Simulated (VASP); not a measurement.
# Zn (R-3m) in VASP: a series of runs, part 2 of 2

VASP 6.6.1.

## 4. Single point, LDA (14.02 Å³/atom)

File INCAR:

```
ALGO = Fast
EDIFF = 1E-6
ENCUT = 520
ISIF = 2
ISMEAR = 0
LASPH = True
LCHARG = False
LREAL = False
LWAVE = False
NBANDS = 12
NELM = 80
PREC = Accurate
SIGMA = 0.15
```

File KPOINTS:

```
k-points
0
Gamma
  22 22 22
```

File POSCAR:

```
Zn
1.0
   -1.7200258135      1.5254079678      1.5254079678
    1.5254079678     -1.7200258135      1.5254079678
    1.5254079678      1.5254079678     -1.7200258135
Zn
1
Direct
    0.0000000000      0.0000000000      0.0000000000
```

Potentials or basis: VASP PAW LDA potentials, release 64 (Zn).

Command:

```sh
> cat potpaw_LDA.64/Zn/POTCAR > POTCAR
> mpirun -np 1 vasp_std > vasp.out
```

OUTCAR:

```text
EDIFF = 1E-6
   ENCUT = 520
   ISIF = 2
   ISMEAR = 0
   LASPH = True
   LREAL = False
   NELM = 80
   PREC = Accurate

 ion  position               nearest neighbor table
   1  0.000  0.000  0.000-

  LATTYP: Found a trigonal (rhomboedric) cell.
 ALAT       =     2.7590265920
 COS(alpha) =    -0.3836738462

  Lattice vectors:

 A1 = (  -1.7200258135,   1.5254079678,   1.5254079678)
 A2 = (   1.5254079678,  -1.7200258135,   1.5254079678)
 A3 = (   1.5254079678,   1.5254079678,  -1.7200258135)

Analysis of symmetry for initial positions (statically):
=====================================================================
 Subroutine PRICEL returns:
 Original cell was already a primitive cell.

 Routine SETGRP: Setting up the symmetry group for a
 trigonal (rhombohedral) supercell.

 Subroutine GETGRP returns: Found 12 space group operations
 (whereof 12 operations were pure point group operations)
 out of a pool of 12 trial point group operations.

The static configuration has the point symmetry D_3d.

Analysis of symmetry for dynamics (positions and initial velocities):
=====================================================================
 Subroutine PRICEL returns:
 Original cell was already a primitive cell.

 Routine SETGRP: Setting up the symmetry group for a
 trigonal (rhombohedral) supercell.

 Subroutine GETGRP returns: Found 12 space group operations
 (whereof 12 operations were pure point group operations)
 out of a pool of 12 trial point group operations.

The dynamic configuration has the point symmetry D_3d.

 Subroutine INISYM returns: Found 12 space group operations
 (whereof 12 operations are pure point group operations),
 and found     1 'primitive' translations

----------------------------------------------------------------------------------------

                                     Primitive cell

  volume of cell :      14.0170

  direct lattice vectors                    reciprocal lattice vectors
    -1.720025813  1.525407968  1.525407968     0.045060950  0.353186170  0.353186170
     1.525407968 -1.720025813  1.525407968     0.353186170  0.045060950  0.353186170
     1.525407968  1.525407968 -1.720025813     0.353186170  0.353186170  0.045060950

  length of vectors
     2.759026592  2.759026592  2.759026592     0.501509153  0.501509153  0.501509153

  position of ions in fractional coordinates (direct lattice)
     0.000000000  0.000000000  0.000000000

  ion indices of the primitive-cell ions
   primitive index   ion index
                 1           1

----------------------------------------------------------------------------------------

 KPOINTS: k-points

Automatic generation of k-mesh.
 Grid dimensions read from file:
 generate k-points for:   22   22   22

 Generating k-lattice:

  Cartesian coordinates                     Fractional coordinates (reciprocal lattice)
     0.002048225  0.016053917  0.016053917     0.045454545 -0.000000000 -0.000000000
     0.016053917  0.002048225  0.016053917    -0.000000000  0.045454545 -0.000000000
     0.016053917  0.016053917  0.002048225    -0.000000000 -0.000000000  0.045454545

  Length of vectors
     0.022795871  0.022795871  0.022795871

  Shift w.r.t. Gamma in fractional coordinates (k-lattice)
     0.000000000  0.000000000  0.000000000

 Subroutine IBZKPT returns following result:
 ===========================================

 Found   1024 irreducible k-points:

 Following reciprocal coordinates:
            Coordinates               Weight
  0.000000  0.000000  0.000000      1.000000
  0.045455  0.000000  0.000000      6.000000
  0.090909  0.000000  0.000000      6.000000
  0.136364  0.000000  0.000000      6.000000
  0.181818 -0.000000 -0.000000      6.000000
  0.227273 -0.000000  0.000000      6.000000
[... 16 lines left out ...]
  0.500000  0.045455  0.000000     12.000000
 -0.454545  0.045455  0.000000     12.000000
 [... further k-points ...]
   k-points           NKPTS =   1024   k-points in BZ     NKDIM =   1024   number of bands    NBANDS=     12
   number of dos      NEDOS =    301   number of ions     NIONS =      1
   total plane-waves  NPLWV =  13824
   dimension x,y,z NGX =    24 NGY =   24 NGZ =   24
   dimension x,y,z NGXF=    48 NGYF=   48 NGZF=   48
   ions per type =               1
   NGX,Y,Z   is equivalent  to a cutoff of  14.46, 14.46, 14.46 a.u.
   NGXF,Y,Z  is equivalent  to a cutoff of  28.92, 28.92, 28.92 a.u.
 SYSTEM =  unknown system
   PREC   = accura    normal or accurate (medium, high low for compatibility)
   ISTART =      0    job   : 0-new  1-cont  2-samecut
   ICHARG =      2    charge: 1-file 2-atom 10-const
   ISPIN  =      1    spin polarized calculation?
   LNONCOLLINEAR =      F non collinear calculations
   LSORBIT =      F    spin-orbit coupling
   LASPH  =      T    aspherical Exc in radial PAW
   ENCUT  =  520.0 eV  38.22 Ry    6.18 a.u.   5.13  5.13  5.13*2*pi/ulx,y,z
   NELM   =     80;   NELMIN=  2; NELMDL= -5     # of ELM steps
   EDIFF  = 0.1E-05   stopping-criterion for ELM
   LREAL  =      F    real-space projection
   EDIFFG = 0.1E-04   stopping-criterion for IOM
   NSW    =      0    number of steps for IOM
   IBRION =     -1    ionic relax: 0-MD 1-quasi-New 2-CG
   NFREE  =      0    steps in history (QN), initial steepest desc. (CG)
   ISIF   =      2    stress and relaxation
   ISYM   =      2    0-nonsym 1-usesym 2-fastsym
   POTIM  = 0.5000    time-step for ionic-motion
   TEBEG  =    0.0;   TEEND  =   0.0 temperature during run
   PSTRESS=    0.0 pullay stress
   NELECT =      12.0000    total number of electrons
   NUPDOWN=      -1.0000    fix difference up-down
   EMIN   =  10.00;   EMAX   =-10.00  energy-range for DOS
   EFERMI =   0.00;   METHOD = LEGACY
   ISMEAR =     0;   SIGMA  =   0.15  broadening in eV -4-tet -1-fermi 0-gaus
   EFERMI_NEDOS =   21; number of points for ismear=-14 and -15
   IALGO  =     68    algorithm
   IMIX   =      4    mixing-type and parameters
     AMIX     =   0.40;   BMIX     =  1.00
     AMIX_MAG =   1.60;   BMIX_MAG =  1.00
  volume/ion in A,a.u.               =      14.02        94.59
  Fermi-wavevector in a.u.,A,eV,Ry     =   1.554474  2.937531 32.876988  2.416390
  Thomas-Fermi vector in A             =   2.658555
   LORBIT       =      0    0 simple, 1 ext, 2 COOP (PROOUT), +10 PAW based schemes
   GGA     = CA    functional components
   LHFCALC =     F    Hartree Fock is set to
   AEXX    =    0.0000 exact exchange contribution
   IVDW    =     0    specifies the selected vdW correction
   LEPSILON=     F    determine dielectric tensor
   LRPA    =     F    only Hartree local field effects (RPA)
 non-spin polarized calculation
 RMM-DIIS sequential band-by-band and
 Gauss-broadening in eV      SIGMA  =   0.15
  energy-cutoff  :      520.00
  volume of cell :       14.02
 maximum number of plane-waves:       393
 NGX is ok and might be reduce to    24

 number of electron      11.9999997 magnetization

 Free energy of the ion-electron system (eV)
  ---------------------------------------------------
  ext. energy  EPLUGINS =         0.00000000
  ---------------------------------------------------
  free energy    TOTEN  =        -1.68772894 eV

  energy without entropy =       -1.68469011  energy(sigma->0) =       -1.68620952

 E-fermi :   3.3578     XC(G=0): -12.3082

 val. band max:        3.3502675574   @ k =   0.3182   0.1818   0.1818
 cond. band min:       3.3651814900   @ k =   0.4091   0.4091   0.3636
 fundamental gap:      0.0149139326
 Fermi energy:         3.3577922747

 k-point     1 :       0.0000    0.0000    0.0000
  band No.  band energies     occupation
      1      -7.5946      2.00000
      2      -5.2180      2.00000
      3      -4.4762      2.00000
      4      -4.4762      2.00000
      5      -3.8291      2.00000
      6      -3.8291      2.00000
      7      19.6711      0.00000
      8      19.6711      0.00000
      9      22.1714      0.00000
     10      23.6745      0.00000
     11      23.6745      0.00000
     12      25.7693      0.00000
[... 331 lines left out ...]
 k-point    24 :      -0.4545    0.0455    0.0000
  band No.  band energies     occupation
      1      -5.3078      2.00000
      2      -4.8483      2.00000
      3      -4.1464      2.00000
      4      -4.0796      2.00000
      5      -3.5961      2.00000
      6      -0.0330      2.00000
      7       6.5747      0.00000
      8      14.0028      0.00000
      9      15.7499      0.00000
     10      20.4156      0.00000
     11      21.7331      0.00000
     12      27.9009      0.00000

 [... further k-points ...]
[... 5 lines left out ...]
  --------------------------------------------------------------------------------------
  -------------------------------------------------------------------------------------
  Total        0.4418646      0.4418646      0.4418646      0.7761794      0.7761794      0.7761794
  in kB       50.5061991     50.5061991     50.5061991     88.7192037     88.7192037     88.7192037
  external PRESSURE =      50.5061991 kB  Pullay stress =       0.0000000 kB

 VOLUME and BASIS-vectors are now :
 -----------------------------------------------------------------------------
  energy-cutoff  :      520.00
  volume of cell :       14.02
      direct lattice vectors                 reciprocal lattice vectors
    -1.720025813  1.525407968  1.525407968     0.045060950  0.353186170  0.353186170
     1.525407968 -1.720025813  1.525407968     0.353186170  0.045060950  0.353186170
     1.525407968  1.525407968 -1.720025813     0.353186170  0.353186170  0.045060950

 POSITION                                       TOTAL-FORCE (eV/Angst)
 -----------------------------------------------------------------------------------
      0.00000      0.00000      0.00000         0.000000      0.000000      0.000000
 -----------------------------------------------------------------------------------
    total drift:                                0.000000      0.000000      0.000000

  FREE ENERGIE OF THE ION-ELECTRON SYSTEM (eV)
  ---------------------------------------------------
  free  energy   TOTEN  =        -1.6877289397 eV

  energy  without entropy=       -1.6846901070  energy(sigma->0) =       -1.68620952
```

It took 1.7 min on 1 thread of AMD EPYC 9R45 (Zen 5), shared host; peak memory 0.24 GiB.

Results:

| Quantity | Value |
| --- | --- |
| Free energy | -1.6877 eV |
| Pressure | 5.1 GPa |
| Band gap on the k mesh | zero (bands 6 and 7 overlap by 5.69 eV) |

Stress tensor (GPa, compression positive):
```
5.05 8.87 8.87
8.87 5.05 8.87
8.87 8.87 5.05
```

Levels at points of the mesh, in eV from the Fermi level:
| k point | band 2 | band 3 | band 4 | band 5 | band 6 | band 7 | band 8 | band 9 | band 10 | band 11 |
| --- | --- | --- | --- | --- | --- | --- | --- | --- | --- | --- |
| (0.00, 0.00, 0.00) | -8.58 | -7.83 | -7.83 | -7.19 | -7.19 | 16.31 | 16.31 | 18.81 | 20.32 | 20.32 |
| (0.50, 0.00, 0.00) | -8.25 | -7.50 | -7.42 | -6.84 | -1.85 | 1.17 | 11.21 | 13.13 | 15.87 | 17.37 |
| (0.50, 0.50, 0.00) | -8.49 | -7.20 | -7.17 | -7.01 | -3.48 | -2.02 | 9.74 | 14.29 | 19.37 | 23.47 |
| (0.50, 0.50, 0.50) | -8.69 | -7.22 | -7.22 | -6.69 | 3.67 | 5.43 | 5.43 | 9.19 | 9.58 | 9.58 |

Caveat: the cell stands under pressure.

## 5. The runs side by side

```csv
cell,gap on the mesh (eV),pressure (GPa)
"a = 2.455 Å, angles 100.1°, 1 atom",none,8.6
"a = 2.417 Å, angles 86.0°, 1 atom",none,13.7
"a = 2.759 Å, angles 112.6°, 1 atom",none,5.1
```

Alike in all rows: task single point; level LDA; potentials or basis VASP PAW LDA potentials, release 64 (Zn); no spin polarisation; k mesh 22 × 22 × 22; cutoff (eV) 520; smearing gaussian 0.15 eV.

Caveats: the cell stands under pressure.

Absolute energies hang on the potentials; compare differences alone.

The gap in the log of VASP goes by the Fermi energy; the results here count the filled bands.